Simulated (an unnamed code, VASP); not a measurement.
**One calculation of Ti3Si, two programs**

Contents of INCAR:

```
PREC = Accurate
ENCUT = 500
EDIFF = 1E-7
ISMEAR = -1
SIGMA = 0.1
LREAL = False
LASPH = True
NELM = 120
ALGO = Normal
ISIF = 3
LWAVE = False
LCHARG = False
GGA = PS
IVDW = 12
IBRION = 2
NSW = 50
EDIFFG = -0.03
GGA_COMPAT = False
NELMIN = 4
```

The input KPOINTS:

```
Automatic mesh
0
Gamma
  6 6 6
```

Contents of POSCAR:

```
Ti3Si
1.0
    0.0000000000      3.1443560000      3.1443560000
    3.1443560000      0.0000000000      3.1443560000
    3.1443560000      3.1443560000      0.0000000000
Ti Si
3 1
Direct
    0.7500000000      0.7500000000      0.7500000000
    0.2500000000      0.2500000000      0.2500000000
    0.0000000000      0.0000000000      0.0000000000
    0.5000000000      0.5000000000      0.5000000000
```

Input for the unnamed code:

```yaml
crystal:
  lattice:
    - [0.0, 3.144356, 3.144356]
    - [3.144356, 0.0, 3.144356]
    - [3.144356, 3.144356, 0.0]
  atoms:
    - { symbol: Ti, position: [0.75, 0.75, 0.75] }
    - { symbol: Ti, position: [0.25, 0.25, 0.25] }
    - { symbol: Ti, position: [0.0, 0.0, 0.0] }
    - { symbol: Si, position: [0.5, 0.5, 0.5] }
basis:
  ecutwfc: 420.0
kpoints:
  mp_grid:
    grid: [6, 6, 6]
    shift: [0.0, 0.0, 0.0]
hamiltonian:
  xc: pbesol
  dispersion: d3bj
scf:
  convergence:
    dr2_threshold: 1.0e-10
  occupations:
    method: fermi_dirac
relax:
  f_tol: 0.03
  max_steps: 30
  cell: {}
```

Alike in both runs: task relaxation of cell and atoms; functional PBEsol; dispersion D3(BJ); k mesh 6 × 6 × 6; no spin polarisation.

|  | VASP | unnamed code |
| --- | --- | --- |
| version | VASP 6.6.1 | unnamed code |
| potentials or method | VASP PAW PBE potentials, release 64 (Ti_sv, Si), cutoff 500 eV | plane waves, PAW |
| occupations | fermi-dirac, width 0.1 eV | fermi-dirac |
| valence electrons in the cell | 40 | 40 |

|  | VASP | unnamed code | unnamed code less VASP |
| --- | --- | --- | --- |
| gap on the k mesh at the Fermi level, each at its own relaxed structure (eV) | none | none | - |
| relaxed volume (Å³/atom) | 14.32 | 14.32 | -0.002 |
| relaxed length of the cell vector where the two differ most in proportion (Å) | 4.327 | 4.326 | -0.0002 |

VASP's potentials were made for PBE, not for PBEsol. A gap of «none» marks a metal or a gap that the smearing closes.

How long it took:

|  | unnamed code | VASP |
| --- | --- | --- |
| wall time | 7.3 s | not given |
| run on | 1 thread | 1 core |
| processor | Arm Neoverse V2 | Intel Xeon 8481C |
| launch command | not recorded | `mpirun -np 1 vasp_std > vasp.out` |

Each run was timed once on a shared host, so it is rough. The unnamed code's time covers its whole relaxation, of 5 steps. The unnamed code was a development build.
